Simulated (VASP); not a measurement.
# HfN (F-43m) in VASP: notebook

HfN is run at these levels: PBEsol; tasks: single point.

Everything below comes from runs of VASP 6.6.1. Logs are shortened: lines on timing, memory, paths and dates and some standing lists are left out, and cuts for length are marked.

### 1 The cell of the first run

Symmetry: F-43m, No. 216, cubic system. The conventional cell has a = 4.961 Å, b = 4.961 Å, c = 4.961 Å, α = 90.00°, β = 90.00°, γ = 90.00°. Hf (site symmetry -43m) has 4 N at 2.15 Å within 2.8 Å. N (site symmetry -43m) has 4 Hf at 2.15 Å within 2.8 Å.

### 2 Single point, PBEsol

Contents of INCAR:

```
SYSTEM = HfN
PREC = Accurate ; ENCUT = 600
EDIFF = 1E-6 ; ISMEAR = 0
SIGMA = 0.05 ; LREAL = .FALSE.
LASPH = .TRUE. ; NELM = 120
ALGO = Normal ; ISIF = 2
LWAVE = .FALSE. ; LCHARG = .FALSE.
GGA = PS ; NBANDS = 14
GGA_COMPAT = .FALSE.
```

Contents of KPOINTS:

```
regular mesh
0
G
  12 12 12
  0 0 0
```

Contents of POSCAR:

```
HfN
1.0
    0.0000000000      2.4804826137      2.4804826137
    2.4804826137      0.0000000000      2.4804826137
    2.4804826137      2.4804826137      0.0000000000
Hf N
1 1
Direct
    0.0000000000      0.0000000000      0.0000000000
    0.2500000000      0.2500000000      0.2500000000
```

Potentials or basis: VASP PAW PBE potentials, release 64 (Hf_pv, N).

The run is started by

```bash
> cat potpaw_PBE.64/Hf_pv/POTCAR potpaw_PBE.64/N/POTCAR > POTCAR
> mpirun -np 1 vasp_std > vasp.out
```

OUTCAR:

```text
SYSTEM = HfN
   PREC = Accurate
   ENCUT = 600
   EDIFF = 1E-6
   ISMEAR = 0
   LREAL = .FALSE.
   LASPH = .TRUE.
   NELM = 120
   ISIF = 2
   GGA = PS

 ion  position               nearest neighbor table
   1  0.000  0.000  0.000-   2 2.15   2 2.15   2 2.15   2 2.15
   2  0.250  0.250  0.250-   1 2.15   1 2.15   1 2.15   1 2.15

  LATTYP: Found a face centered cubic cell.
 ALAT       =     4.9609652274

  Lattice vectors:

 A1 = (   0.0000000000,   2.4804826137,   2.4804826137)
 A2 = (   2.4804826137,   0.0000000000,   2.4804826137)
 A3 = (   2.4804826137,   2.4804826137,   0.0000000000)

Analysis of symmetry for initial positions (statically):
=====================================================================
 Subroutine PRICEL returns:
 Original cell was already a primitive cell.

 Routine SETGRP: Setting up the symmetry group for a
 face centered cubic supercell.

 Subroutine GETGRP returns: Found 24 space group operations
 (whereof 24 operations were pure point group operations)
 out of a pool of 48 trial point group operations.

The static configuration has the point symmetry T_d .

Analysis of symmetry for dynamics (positions and initial velocities):
=====================================================================
 Subroutine PRICEL returns:
 Original cell was already a primitive cell.

 Routine SETGRP: Setting up the symmetry group for a
 face centered cubic supercell.

 Subroutine GETGRP returns: Found 24 space group operations
 (whereof 24 operations were pure point group operations)
 out of a pool of 48 trial point group operations.

The dynamic configuration has the point symmetry T_d .

 Subroutine INISYM returns: Found 24 space group operations
 (whereof 24 operations are pure point group operations),
 and found     1 'primitive' translations

----------------------------------------------------------------------------------------

                                     Primitive cell

  volume of cell :      30.5238

  direct lattice vectors                    reciprocal lattice vectors
     0.000000000  2.480482614  2.480482614    -0.201573677  0.201573677  0.201573677
     2.480482614  0.000000000  2.480482614     0.201573677 -0.201573677  0.201573677
     2.480482614  2.480482614  0.000000000     0.201573677  0.201573677 -0.201573677

  length of vectors
     3.507932154  3.507932154  3.507932154     0.349135849  0.349135849  0.349135849

  position of ions in fractional coordinates (direct lattice)
     0.000000000  0.000000000  0.000000000
     0.250000000  0.250000000  0.250000000

  ion indices of the primitive-cell ions
   primitive index   ion index
                 1           1
                 2           2

----------------------------------------------------------------------------------------

 KPOINTS: regular mesh

Automatic generation of k-mesh.
 Grid dimensions read from file:
 generate k-points for:   12   12   12

 Generating k-lattice:

  Cartesian coordinates                     Fractional coordinates (reciprocal lattice)
    -0.016797806  0.016797806  0.016797806     0.083333333  0.000000000  0.000000000
     0.016797806 -0.016797806  0.016797806     0.000000000  0.083333333  0.000000000
     0.016797806  0.016797806 -0.016797806     0.000000000  0.000000000  0.083333333

  Length of vectors
     0.029094654  0.029094654  0.029094654

  Shift w.r.t. Gamma in fractional coordinates (k-lattice)
     0.000000000  0.000000000  0.000000000

 Subroutine IBZKPT returns following result:
 ===========================================

 Found     72 irreducible k-points:

 Following reciprocal coordinates:
            Coordinates               Weight
  0.000000  0.000000  0.000000      1.000000
  0.083333  0.000000  0.000000      8.000000
  0.166667  0.000000  0.000000      8.000000
  0.250000  0.000000  0.000000      8.000000
  0.333333  0.000000  0.000000      8.000000
  0.416667  0.000000  0.000000      8.000000
[... 16 lines left out ...]
  0.500000  0.166667  0.000000     24.000000
 -0.416667  0.166667  0.000000     24.000000
 [... further k-points ...]
   k-points           NKPTS =     72   k-points in BZ     NKDIM =     72   number of bands    NBANDS=     14
   number of dos      NEDOS =    301   number of ions     NIONS =      2
   total plane-waves  NPLWV =  21952
   dimension x,y,z NGX =    28 NGY =   28 NGZ =   28
   dimension x,y,z NGXF=    56 NGYF=   56 NGZF=   56
   ions per type =               1   1
   NGX,Y,Z   is equivalent  to a cutoff of  13.27, 13.27, 13.27 a.u.
   NGXF,Y,Z  is equivalent  to a cutoff of  26.54, 26.54, 26.54 a.u.
 SYSTEM =  HfN
   PREC   = accura    normal or accurate (medium, high low for compatibility)
   ISTART =      0    job   : 0-new  1-cont  2-samecut
   ICHARG =      2    charge: 1-file 2-atom 10-const
   ISPIN  =      1    spin polarized calculation?
   LNONCOLLINEAR =      F non collinear calculations
   LSORBIT =      F    spin-orbit coupling
   LASPH  =      T    aspherical Exc in radial PAW
   ENCUT  =  600.0 eV  44.10 Ry    6.64 a.u.   7.01  7.01  7.01*2*pi/ulx,y,z
   NELM   =    120;   NELMIN=  2; NELMDL= -5     # of ELM steps
   EDIFF  = 0.1E-05   stopping-criterion for ELM
   LREAL  =      F    real-space projection
   EDIFFG = 0.1E-04   stopping-criterion for IOM
   NSW    =      0    number of steps for IOM
   IBRION =     -1    ionic relax: 0-MD 1-quasi-New 2-CG
   NFREE  =      0    steps in history (QN), initial steepest desc. (CG)
   ISIF   =      2    stress and relaxation
   ISYM   =      2    0-nonsym 1-usesym 2-fastsym
   POTIM  = 0.5000    time-step for ionic-motion
   TEBEG  =    0.0;   TEEND  =   0.0 temperature during run
   PSTRESS=    0.0 pullay stress
   NELECT =      15.0000    total number of electrons
   NUPDOWN=      -1.0000    fix difference up-down
   EMIN   =  10.00;   EMAX   =-10.00  energy-range for DOS
   EFERMI =   0.00;   METHOD = LEGACY
   ISMEAR =     0;   SIGMA  =   0.05  broadening in eV -4-tet -1-fermi 0-gaus
   EFERMI_NEDOS =   21; number of points for ismear=-14 and -15
   IALGO  =     38    algorithm
   IMIX   =      4    mixing-type and parameters
     AMIX     =   0.40;   BMIX     =  1.00
     AMIX_MAG =   1.60;   BMIX_MAG =  1.00
  volume/ion in A,a.u.               =      15.26       102.99
  Fermi-wavevector in a.u.,A,eV,Ry     =   1.291891  2.441319 22.707869  1.668981
  Thomas-Fermi vector in A             =   2.423632
   LORBIT       =      0    0 simple, 1 ext, 2 COOP (PROOUT), +10 PAW based schemes
   GGA     = PS    functional components
   LHFCALC =     F    Hartree Fock is set to
   AEXX    =    0.0000 exact exchange contribution
   IVDW    =     0    specifies the selected vdW correction
   LEPSILON=     F    determine dielectric tensor
   LRPA    =     F    only Hartree local field effects (RPA)
 non-spin polarized calculation
 Gauss-broadening in eV      SIGMA  =   0.05
  energy-cutoff  :      600.00
  volume of cell :       30.52
 maximum number of plane-waves:      1036
   NGX = 13   NGY = 13   NGZ = 13

 number of electron      14.9999998 magnetization

 Free energy of the ion-electron system (eV)
  ---------------------------------------------------
  ext. energy  EPLUGINS =         0.00000000
  ---------------------------------------------------
  free energy    TOTEN  =       -22.19775787 eV

  energy without entropy =      -22.19538947  energy(sigma->0) =      -22.19657367

 E-fermi :   5.4004     XC(G=0): -11.2483

 val. band max:        5.3997843818   @ k =   0.4167   0.2500   0.0833
 cond. band min:       5.4136938028   @ k =  -0.3333   0.2500   0.0000
 fundamental gap:      0.0139094210
 Fermi energy:         5.4003652255

 k-point     1 :       0.0000    0.0000    0.0000
  band No.  band energies     occupation
      1     -25.7983      2.00000
      2     -25.7983      2.00000
      3     -25.7983      2.00000
      4     -10.5765      2.00000
      5       0.0567      2.00000
      6       0.0567      2.00000
      7       0.0567      2.00000
      8       4.5617      2.00000
      9       7.4964      0.00000
     10       7.4964      0.00000
     11      11.7502      0.00000
     12      11.7502      0.00000
     13      11.7502      0.00000
     14      17.5368      0.00000

 k-point     2 :       0.0833    0.0000    0.0000
  band No.  band energies     occupation
      1     -25.8275      2.00000
      2     -25.8020      2.00000
      3     -25.8020      2.00000
      4     -10.4990      2.00000
      5      -0.1049      2.00000
      6       0.1051      2.00000
      7       0.1051      2.00000
      8       4.9392      2.00000
      9       7.3850      0.00000
     10       7.3850      0.00000
     11      11.5650      0.00000
     12      11.9012      0.00000
     13      11.9012      0.00000
     14      17.1682      0.00000

 k-point     3 :       0.1667    0.0000    0.0000
  band No.  band energies     occupation
      1     -25.9062      2.00000
      2     -25.8123      2.00000
      3     -25.8123      2.00000
      4     -10.2917      2.00000
      5      -0.4045      2.00000
      6       0.2317      2.00000
      7       0.2317      2.00000
      8       5.8276      0.00000
      9       7.1850      0.00000
     10       7.1850      0.00000
     11      11.1428      0.00000
     12      12.1332      0.00000
     13      12.1332      0.00000
     14      15.3633      0.00000
[... 324 lines left out ...]
 k-point    23 :       0.5000    0.1667    0.0000
  band No.  band energies     occupation
      1     -26.1770      2.00000
      2     -25.9140      2.00000
      3     -25.8755      2.00000
      4      -9.4366      2.00000
      5      -0.3553      2.00000
      6       0.5551      2.00000
      7       0.8959      2.00000
      8       5.8118      0.00000
      9       7.4007      0.00000
     10       8.0936      0.00000
     11      10.5579      0.00000
     12      10.7524      0.00000
     13      11.5536      0.00000
     14      14.5704      0.00000

 k-point    24 :      -0.4167    0.1667    0.0000
  band No.  band energies     occupation
      1     -26.1804      2.00000
      2     -25.9266      2.00000
      3     -25.8681      2.00000
      4      -9.4224      2.00000
      5      -0.1401      2.00000
      6       0.3990      2.00000
      7       0.8596      2.00000
      8       5.8753      0.00000
      9       7.4994      0.00000
     10       7.7630      0.00000
     11      10.6646      0.00000
     12      11.0379      0.00000
     13      11.2467      0.00000
     14      14.6461      0.00000

 [... further k-points ...]

------------------------ aborting loop because EDIFF is reached ----------------------------------------

  FORCE on cell =-STRESS in cart. coord.  units (eV):
  Direction    XX          YY          ZZ          XY          YZ          ZX
  --------------------------------------------------------------------------------------
  -------------------------------------------------------------------------------------
  Total       -2.1731359     -2.1731359     -2.1731359      0.0000000      0.0000000      0.0000000
  in kB     -114.0667107   -114.0667107   -114.0667107      0.0000000      0.0000000      0.0000000
  external PRESSURE =    -114.0667107 kB  Pullay stress =       0.0000000 kB

 VOLUME and BASIS-vectors are now :
 -----------------------------------------------------------------------------
  energy-cutoff  :      600.00
  volume of cell :       30.52
      direct lattice vectors                 reciprocal lattice vectors
     0.000000000  2.480482614  2.480482614    -0.201573677  0.201573677  0.201573677
     2.480482614  0.000000000  2.480482614     0.201573677 -0.201573677  0.201573677
     2.480482614  2.480482614  0.000000000     0.201573677  0.201573677 -0.201573677

 POSITION                                       TOTAL-FORCE (eV/Angst)
 -----------------------------------------------------------------------------------
      0.00000      0.00000      0.00000        -0.000000      0.000000     -0.000000
      1.24024      1.24024      1.24024         0.000000     -0.000000      0.000000
 -----------------------------------------------------------------------------------
    total drift:                               -0.000000     -0.000000     -0.000000

  FREE ENERGIE OF THE ION-ELECTRON SYSTEM (eV)
  ---------------------------------------------------
  free  energy   TOTEN  =       -22.1977578687 eV

  energy  without entropy=      -22.1953894656  energy(sigma->0) =      -22.19657367
```

Wall time 28 s (1 thread of Intel Xeon (Emerald Rapids), shared host); peak memory 0.18 GiB.

Results:

| Item | Value |
| --- | --- |
| Free energy | -22.1978 eV |
| Pressure | -11.4 GPa |
| Band gap on the k mesh | zero (an odd number of electrons rules out a gap without spin polarisation) |

Caveat: the cell stands under tension; the PAW data sets were made with another functional, which shifts forces and pressure a little; spin-orbit coupling is left out, which moves the levels of the heavy elements; an odd number of electrons without spin polarisation forces a metal; a magnetic or distorted state may lie lower.

### 3 Single point, PBEsol (14.42 Å³/atom)

This run uses another cell than the first one, of 14.42 Å³/atom.

Contents of INCAR:

```
SYSTEM = HfN
PREC = Accurate
ENCUT = 600
EDIFF = 1E-6
ISMEAR = 0
SIGMA = 0.05
LREAL = .FALSE.
LASPH = .TRUE.
NELM = 120
ALGO = Normal
ISIF = 2
LWAVE = .FALSE.
LCHARG = .FALSE.
GGA = PS
NBANDS = 14
GGA_COMPAT = .FALSE.
```

Contents of KPOINTS:

```
Automatic mesh
0
G
  12 12 12
  0 0 0
```

Contents of POSCAR:

```
HfN
1.0
    0.0000000000      2.4337758806      2.4337758806
    2.4337758806      0.0000000000      2.4337758806
    2.4337758806      2.4337758806      0.0000000000
Hf N
1 1
Direct
    0.0000000000      0.0000000000      0.0000000000
    0.2500000000      0.2500000000      0.2500000000
```

Potentials or basis: VASP PAW PBE potentials, release 64 (Hf_pv, N).

The run is started by

```bash
> cat potpaw_PBE.64/Hf_pv/POTCAR potpaw_PBE.64/N/POTCAR > POTCAR
> mpirun -np 1 vasp_std > vasp.out
```

Wall time 25 s (1 thread of Intel Xeon 8481C, shared host); peak memory 0.18 GiB.

It converged, with:

| Item | Value |
| --- | --- |
| Free energy | -22.2640 eV |
| Pressure | -0.9 GPa |
| Band gap on the k mesh | zero (an odd number of electrons rules out a gap without spin polarisation) |

Levels at points of the mesh, in eV from the Fermi level:
```tsv
k point	band 5	band 6	band 7	band 8	band 9	band 10
(0.00, 0.00, 0.00)	-5.60	-5.60	-5.60	-0.69	2.24	2.24
(0.50, 0.00, 0.00)	-5.80	-4.99	-4.99	1.56	2.76	2.76
(0.50, 0.50, 0.00)	-7.09	-3.65	-3.65	-1.18	2.19	4.12
```

Caveat: the PAW data sets were made with another functional, which shifts forces and pressure a little; spin-orbit coupling is left out, which moves the levels of the heavy elements; an odd number of electrons without spin polarisation forces a metal; a magnetic or distorted state may lie lower.

### 4 Single point, PBEsol (14.21 Å³/atom)

This run uses another cell than the first one, of 14.21 Å³/atom.

Contents of INCAR:

```
PREC = Accurate ; ENCUT = 600
EDIFF = 1E-6 ; ISMEAR = 0
SIGMA = 0.05 ; LREAL = False
LASPH = True ; NELM = 120
ALGO = Normal ; ISIF = 2
LWAVE = False ; LCHARG = False
GGA = PS ; NBANDS = 14
GGA_COMPAT = False
```

Contents of KPOINTS:

```
regular mesh
0
Gamma
  12 12 12
```

Contents of POSCAR:

```
HfN
1.0
    0.0000000000      2.4219977252      2.4219977252
    2.4219977252      0.0000000000      2.4219977252
    2.4219977252      2.4219977252      0.0000000000
Hf N
1 1
Direct
    0.0000000000      0.0000000000      0.0000000000
    0.2500000000      0.2500000000      0.2500000000
```

The run is started by

```bash
> cat potpaw_PBE.64/Hf_pv/POTCAR potpaw_PBE.64/N/POTCAR > POTCAR
> mpirun -np 1 vasp_std > vasp.out
```

Wall time 16 s (1 thread of Intel Xeon 8481C, shared host); peak memory 0.18 GiB.

The run converged. Its results:

```yaml
Free_energy: -22.2620 eV
Pressure: 2.2 GPa
Band_gap_on_the_k_mesh: zero (an odd number of electrons rules out a gap without spin polarisation)
```

Levels at points of the mesh, in eV from the Fermi level:
```csv
k point,band 6,band 7,band 8,band 9,band 10,band 11
"(0.00, 0.00, 0.00)",-5.66,-5.66,-0.65,2.28,2.28,6.83
"(0.50, 0.00, 0.00)",-5.04,-5.04,1.60,2.81,2.81,4.31
"(0.50, 0.50, 0.00)",-3.66,-3.66,-1.18,2.24,4.20,4.86
```

Caveat: the PAW data sets were made with another functional, which shifts forces and pressure a little; spin-orbit coupling is left out, which moves the levels of the heavy elements; an odd number of electrons without spin polarisation forces a metal; a magnetic or distorted state may lie lower.

### 5 Summary

| cell | gap on the mesh (eV) | pressure (GPa) |
| --- | --- | --- |
| a = 3.508 Å, angles 60.0°, 2 atoms | none | -11.4 |
| a = 3.442 Å, angles 60.0°, 2 atoms | none | -0.9 |
| a = 3.425 Å, angles 60.0°, 2 atoms | none | 2.2 |

Alike in all rows: task single point; level PBEsol; potentials or basis VASP PAW PBE potentials, release 64 (Hf_pv, N); no spin polarisation; k mesh 12 × 12 × 12; cutoff (eV) 600; smearing gaussian 0.05 eV.

Caveats: the PAW data sets were made with another functional, which shifts forces and pressure a little; spin-orbit coupling is left out, which moves the levels of the heavy elements; an odd number of electrons without spin polarisation forces a metal; a magnetic or distorted state may lie lower; the cell stands under tension (at least some runs).

Total energies depend on the potentials used, so only differences within one code and one set of settings carry meaning.

The gap in the log of VASP goes by the Fermi energy; the results here count the filled bands.